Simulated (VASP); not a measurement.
# Ge in VASP: notebook

Ge is run at these levels: LDA; tasks: single point.

All numbers are computed with VASP 6.6.1; they aren't measurements. Logs are shortened: lines on timing, memory, paths and dates and some standing lists are left out, and cuts for length are marked.

## (1) The cell of the first run

The cell holds a sheet with vacuum, 2 atoms: a = 4.030 Å, b = 4.030 Å, c = 14.680 Å, α = 90.00°, β = 90.00°, γ = 120.00°.

## (2) Single point, LDA

INCAR

```
ALGO = Normal
DIPOL = 0.5 0.5 0.500
EDIFF = 1E-6
ENCUT = 410
GGA = CA
GGA_COMPAT = F
IDIPOL = 3
ISIF = 2
ISMEAR = 0
LASPH = T
LCHARG = T
LDIPOL = T
LELF = T
LREAL = F
LVACPOTAV = T
LVHAR = T
LWAVE = F
NBANDS = 21
NELM = 120
NELMDL = -8
PREC = Accurate
SIGMA = 0.03
```

KPOINTS

```
k-points
0
Gamma
  12 12 1
```

POSCAR

```
Ge
1.0
    4.0300000000      0.0000000000      0.0000000000
   -2.0150000000      3.4900823773      0.0000000000
    0.0000000000      0.0000000000     14.6800000000
Ge
2
Direct
    0.3333330000      0.6666670000      0.4768392371
    0.6666670000      0.3333330000      0.5231607629
```

Potentials or basis: VASP PAW LDA potentials, release 64 (Ge_d).

Started as:

```bash
> cat potpaw_LDA.64/Ge_d/POTCAR > POTCAR
> mpirun -np 1 vasp_std > vasp.out
```

OUTCAR:

```text
EDIFF = 1E-6
   ENCUT = 410
   GGA = CA
   ISIF = 2
   ISMEAR = 0
   LASPH = T
   LREAL = F
   NELM = 120
   NELMDL = -8
   PREC = Accurate

 ion  position               nearest neighbor table
   1  0.333  0.667  0.477-   2 2.42   2 2.42   2 2.42
   2  0.667  0.333  0.523-   1 2.42   1 2.42   1 2.42

  LATTYP: Found a hexagonal cell.
 ALAT       =     4.0300000000
 C/A-ratio  =     3.6426799007

  Lattice vectors:

 A1 = (   4.0300000000,   0.0000000000,   0.0000000000)
 A2 = (  -2.0150000000,   3.4900823773,   0.0000000000)
 A3 = (   0.0000000000,   0.0000000000,  14.6800000000)

Analysis of symmetry for initial positions (statically):
=====================================================================
 Subroutine PRICEL returns:
 Original cell was already a primitive cell.

 Routine SETGRP: Setting up the symmetry group for a
 hexagonal supercell.

 Subroutine GETGRP returns: Found 12 space group operations
 (whereof 12 operations were pure point group operations)
 out of a pool of 24 trial point group operations.

The static configuration has the point symmetry D_3d.

Analysis of symmetry for dynamics (positions and initial velocities):
=====================================================================
 Subroutine PRICEL returns:
 Original cell was already a primitive cell.

 Routine SETGRP: Setting up the symmetry group for a
 hexagonal supercell.

 Subroutine GETGRP returns: Found 12 space group operations
 (whereof 12 operations were pure point group operations)
 out of a pool of 24 trial point group operations.

The dynamic configuration has the point symmetry D_3d.

 Subroutine INISYM returns: Found 12 space group operations
 (whereof 12 operations are pure point group operations),
 and found     1 'primitive' translations

----------------------------------------------------------------------------------------

                                     Primitive cell

  volume of cell :     206.4747

  direct lattice vectors                    reciprocal lattice vectors
     4.030000000  0.000000000  0.000000000     0.248138958  0.143263094  0.000000000
    -2.015000000  3.490082377  0.000000000     0.000000000  0.286526188  0.000000000
     0.000000000  0.000000000 14.680000000     0.000000000  0.000000000  0.068119891

  length of vectors
     4.030000000  4.030000000 14.680000000     0.286526188  0.286526188  0.068119891

  position of ions in fractional coordinates (direct lattice)
     0.333333000  0.666667000  0.476839237
     0.666667000  0.333333000  0.523160763

  ion indices of the primitive-cell ions
   primitive index   ion index
                 1           1
                 2           2

----------------------------------------------------------------------------------------

 KPOINTS: k-points

Automatic generation of k-mesh.
 Grid dimensions read from file:
 generate k-points for:   12   12    1

 Generating k-lattice:

  Cartesian coordinates                     Fractional coordinates (reciprocal lattice)
     0.020678246  0.011938591  0.000000000     0.083333333 -0.000000000  0.000000000
     0.000000000  0.023877182  0.000000000     0.000000000  0.083333333  0.000000000
     0.000000000  0.000000000  0.068119891     0.000000000  0.000000000  1.000000000

  Length of vectors
     0.023877182  0.023877182  0.068119891

  Shift w.r.t. Gamma in fractional coordinates (k-lattice)
     0.000000000  0.000000000  0.000000000

 Subroutine IBZKPT returns following result:
 ===========================================

 Found     19 irreducible k-points:

 Following reciprocal coordinates:
            Coordinates               Weight
  0.000000  0.000000  0.000000      1.000000
  0.083333  0.000000  0.000000      6.000000
  0.166667  0.000000  0.000000      6.000000
  0.250000  0.000000  0.000000      6.000000
  0.333333 -0.000000  0.000000      6.000000
  0.416667  0.000000  0.000000      6.000000
[... 11 lines left out ...]
  0.333333  0.250000  0.000000     12.000000
  0.333333  0.333333  0.000000      2.000000
   k-points           NKPTS =     19   k-points in BZ     NKDIM =     19   number of bands    NBANDS=     21
   number of dos      NEDOS =    301   number of ions     NIONS =      2
   total plane-waves  NPLWV =  76832
   dimension x,y,z NGX =    28 NGY =   28 NGZ =   98
   dimension x,y,z NGXF=    56 NGYF=   56 NGZF=  196
   ions per type =               2
   NGX,Y,Z   is equivalent  to a cutoff of  11.55, 11.55, 11.10 a.u.
   NGXF,Y,Z  is equivalent  to a cutoff of  23.10, 23.10, 22.20 a.u.
 SYSTEM =  unknown system
   PREC   = accura    normal or accurate (medium, high low for compatibility)
   ISTART =      0    job   : 0-new  1-cont  2-samecut
   ICHARG =      2    charge: 1-file 2-atom 10-const
   ISPIN  =      1    spin polarized calculation?
   LNONCOLLINEAR =      F non collinear calculations
   LSORBIT =      F    spin-orbit coupling
   LASPH  =      T    aspherical Exc in radial PAW
   ENCUT  =  410.0 eV  30.13 Ry    5.49 a.u.   6.65  6.65 24.24*2*pi/ulx,y,z
   NELM   =    120;   NELMIN=  2; NELMDL= -8     # of ELM steps
   EDIFF  = 0.1E-05   stopping-criterion for ELM
   LREAL  =      F    real-space projection
   EDIFFG = 0.1E-04   stopping-criterion for IOM
   NSW    =      0    number of steps for IOM
   IBRION =     -1    ionic relax: 0-MD 1-quasi-New 2-CG
   NFREE  =      0    steps in history (QN), initial steepest desc. (CG)
   ISIF   =      2    stress and relaxation
   ISYM   =      2    0-nonsym 1-usesym 2-fastsym
   POTIM  = 0.5000    time-step for ionic-motion
   TEBEG  =    0.0;   TEEND  =   0.0 temperature during run
   PSTRESS=    0.0 pullay stress
   NELECT =      28.0000    total number of electrons
   NUPDOWN=      -1.0000    fix difference up-down
   EMIN   =  10.00;   EMAX   =-10.00  energy-range for DOS
   EFERMI =   0.00;   METHOD = LEGACY
   ISMEAR =     0;   SIGMA  =   0.03  broadening in eV -4-tet -1-fermi 0-gaus
   EFERMI_NEDOS =   21; number of points for ismear=-14 and -15
   IALGO  =     38    algorithm
   IMIX   =      4    mixing-type and parameters
     AMIX     =   0.40;   BMIX     =  1.00
     AMIX_MAG =   1.60;   BMIX_MAG =  1.00
  volume/ion in A,a.u.               =     103.24       696.68
  Fermi-wavevector in a.u.,A,eV,Ry     =   0.841082  1.589415  9.625030  0.707420
  Thomas-Fermi vector in A             =   1.955569
   LORBIT       =      0    0 simple, 1 ext, 2 COOP (PROOUT), +10 PAW based schemes
   GGA     = CA    functional components
   LHFCALC =     F    Hartree Fock is set to
   AEXX    =    0.0000 exact exchange contribution
   IVDW    =     0    specifies the selected vdW correction
   LEPSILON=     F    determine dielectric tensor
   LRPA    =     F    only Hartree local field effects (RPA)
 non-spin polarized calculation
 Gauss-broadening in eV      SIGMA  =   0.03
  energy-cutoff  :      410.00
  volume of cell :      206.47
 maximum number of plane-waves:      3925
 NGX is ok and might be reduce to    28

 number of electron      27.9999972 magnetization

 dipolmoment           0.000000      0.000000     -0.000000 electrons x Angstroem

 Free energy of the ion-electron system (eV)
  ---------------------------------------------------
  ext. energy  EPLUGINS =         0.00000000
  ---------------------------------------------------
  free energy    TOTEN  =        -9.12496545 eV

  energy without entropy =       -9.12449529  energy(sigma->0) =       -9.12473037

 E-fermi :  -2.7163     XC(G=0):  -3.2089

 val. band max:       -2.7163631489   @ k =   0.3333   0.3333   0.0000
 cond. band min:      -2.7163329096   @ k =   0.3333   0.3333   0.0000
 fundamental gap:      0.0000302393
 Fermi energy:        -2.7163480293

 k-point     1 :       0.0000    0.0000    0.0000
  band No.  band energies     occupation
      1     -27.3482      2.00000
      2     -27.3482      2.00000
      3     -27.2974      2.00000
      4     -27.2974      2.00000
      5     -27.2941      2.00000
      6     -27.2240      2.00000
[... 13 lines left out ...]
     20       2.0536      0.00000
     21       3.4655      0.00000

 k-point     2 :       0.0833    0.0000    0.0000
  band No.  band energies     occupation
      1     -27.3521      2.00000
      2     -27.3511      2.00000
      3     -27.3052      2.00000
      4     -27.2932      2.00000
      5     -27.2837      2.00000
      6     -27.2198      2.00000
[... 13 lines left out ...]
     20       2.1123      0.00000
     21       3.4181      0.00000

 k-point     3 :       0.1667    0.0000    0.0000
  band No.  band energies     occupation
      1     -27.3596      2.00000
      2     -27.3573      2.00000
      3     -27.3140      2.00000
      4     -27.2841      2.00000
      5     -27.2711      2.00000
      6     -27.2082      2.00000
[... 13 lines left out ...]
     20       2.3102      0.00000
     21       3.2817      0.00000

 k-point     4 :       0.2500    0.0000    0.0000
  band No.  band energies     occupation
      1     -27.3653      2.00000
      2     -27.3631      2.00000
      3     -27.3236      2.00000
      4     -27.2746      2.00000
      5     -27.2621      2.00000
      6     -27.1917      2.00000
[... 13 lines left out ...]
     20       3.0980      0.00000
     21       3.5106      0.00000

 k-point     5 :       0.3333   -0.0000    0.0000
  band No.  band energies     occupation
      1     -27.3670      2.00000
      2     -27.3670      2.00000
      3     -27.3337      2.00000
      4     -27.2675      2.00000
      5     -27.2582      2.00000
      6     -27.1780      2.00000
[... 13 lines left out ...]
     20       3.8444      0.00000
     21       4.5803      0.00000
[... 262 lines left out ...]
     20       5.1685      0.00000
     21       5.2218      0.00000

 k-point    17 :       0.2500    0.2500    0.0000
  band No.  band energies     occupation
      1     -27.3865      2.00000
      2     -27.3583      2.00000
      3     -27.3441      2.00000
      4     -27.2632      2.00000
      5     -27.2157      2.00000
      6     -27.1939      2.00000
[... 13 lines left out ...]
     20       4.3213      0.00000
     21       4.6335      0.00000

 k-point    18 :       0.3333    0.2500    0.0000
  band No.  band energies     occupation
      1     -27.3911      2.00000
      2     -27.3550      2.00000
      3     -27.3492      2.00000
      4     -27.2575      2.00000
      5     -27.2110      2.00000
      6     -27.1907      2.00000
[... 13 lines left out ...]
     20       4.4280      0.00000
     21       5.1403      0.00000

 k-point    19 :       0.3333    0.3333    0.0000
  band No.  band energies     occupation
      1     -27.3939      2.00000
      2     -27.3522      2.00000
      3     -27.3522      2.00000
      4     -27.2550      2.00000
      5     -27.1939      2.00000
      6     -27.1939      2.00000
[... 13 lines left out ...]
     20       4.1894      0.00000
     21       4.2964      0.00000

------------------------ aborting loop because EDIFF is reached ----------------------------------------

  FORCE on cell =-STRESS in cart. coord.  units (eV):
  Direction    XX          YY          ZZ          XY          YZ          ZX
  --------------------------------------------------------------------------------------
  -------------------------------------------------------------------------------------
  Total       -1.3877739     -1.3877739     -0.2844729      0.0000000      0.0000000     -0.0000000
  in kB      -10.7686809    -10.7686809     -2.2074186      0.0000000      0.0000000     -0.0000000
  external PRESSURE =      -7.9149268 kB  Pullay stress =       0.0000000 kB

 VOLUME and BASIS-vectors are now :
 -----------------------------------------------------------------------------
  energy-cutoff  :      410.00
  volume of cell :      206.47
      direct lattice vectors                 reciprocal lattice vectors
     4.030000000  0.000000000  0.000000000     0.248138958  0.143263094  0.000000000
    -2.015000000  3.490082377  0.000000000     0.000000000  0.286526188  0.000000000
     0.000000000  0.000000000 14.680000000     0.000000000  0.000000000  0.068119891

 POSITION                                       TOTAL-FORCE (eV/Angst)
 -----------------------------------------------------------------------------------
     -0.00000      2.32672      7.00000        -0.000000      0.000000      0.252657
      2.01500      1.16336      7.68000         0.000000     -0.000000     -0.252657
 -----------------------------------------------------------------------------------
    total drift:                                0.000000      0.000000      0.000000

  FREE ENERGIE OF THE ION-ELECTRON SYSTEM (eV)
  ---------------------------------------------------
  free  energy   TOTEN  =        -9.1249654525 eV

  energy  without entropy=       -9.1244952946  energy(sigma->0) =       -9.12473037

 vacuum level on the upper side and lower side of the slab         2.011         2.011
```

Run time: 89 s. Hardware: 1 thread of Intel Xeon 8259CL, shared host; peak memory 0.22 GiB.

What came out:

```
Free energy            : -9.1250 eV
Largest force          : 0.253 eV/Å
Band gap on the k mesh : zero (filled and empty bands touch)
```

Forces in eV/Å, atoms in the order of the input:
```
Ge   0.000  0.000  0.253
Ge   0.000  0.000 -0.253
```

## (3) Single point, LDA

This run uses another cell than the first one.

INCAR

```
SYSTEM = Ge
PREC = Accurate ; ENCUT = 410
EDIFF = 1E-6 ; ISMEAR = 0
SIGMA = 0.03 ; LREAL = .False.
LASPH = .True. ; NELM = 120
ALGO = Normal ; ISIF = 2
LWAVE = .False. ; LCHARG = .False.
LDIPOL = .True. ; IDIPOL = 3
DIPOL = 0.5 0.5 0.292 ; NBANDS = 21
GGA_COMPAT = .False. ; NELMDL = -8
```

KPOINTS

```
Automatic mesh
0
Gamma
  12 12 1
  0 0 0
```

POSCAR

```
Ge
1.0
    3.9515200724      0.0000000000      0.0000000000
   -1.9757600362      3.4221167662      0.0000000000
    0.0000000000      0.0000000000     25.1599999975
Ge
2
Direct
    0.3333333333      0.6666666667      0.2790766478
    0.6666666667      0.3333333333      0.3043891710
```

Potentials or basis: VASP PAW LDA potentials, release 64 (Ge_d).

Started as:

```bash
> cat potpaw_LDA.64/Ge_d/POTCAR > POTCAR
> mpirun -np 1 vasp_std > vasp.out
```

It took 3 min on 1 thread of Intel Xeon 8259CL, shared host; peak memory 0.3 GiB.

It converged, with:

```yaml
Free_energy: -9.1551 eV
Largest_force: 0.003 eV/Å
Band_gap_on_the_k_mesh: zero (filled and empty bands touch)
```

Forces on the atoms (eV/Å):
```
Ge   0.000  0.000 -0.003
Ge   0.000  0.000  0.003
```

Levels at points of the mesh, in eV from the Fermi level:
```tsv
k point	band 11	band 12	band 13	band 14	band 15	band 16	band 17	band 18
(0.00, 0.00, 0.00)	-11.69	-3.55	-0.51	-0.51	0.67	2.36	3.96	3.96
(0.50, 0.00, 0.00)	-9.52	-7.64	-2.16	-1.19	0.69	1.57	5.57	6.46
```
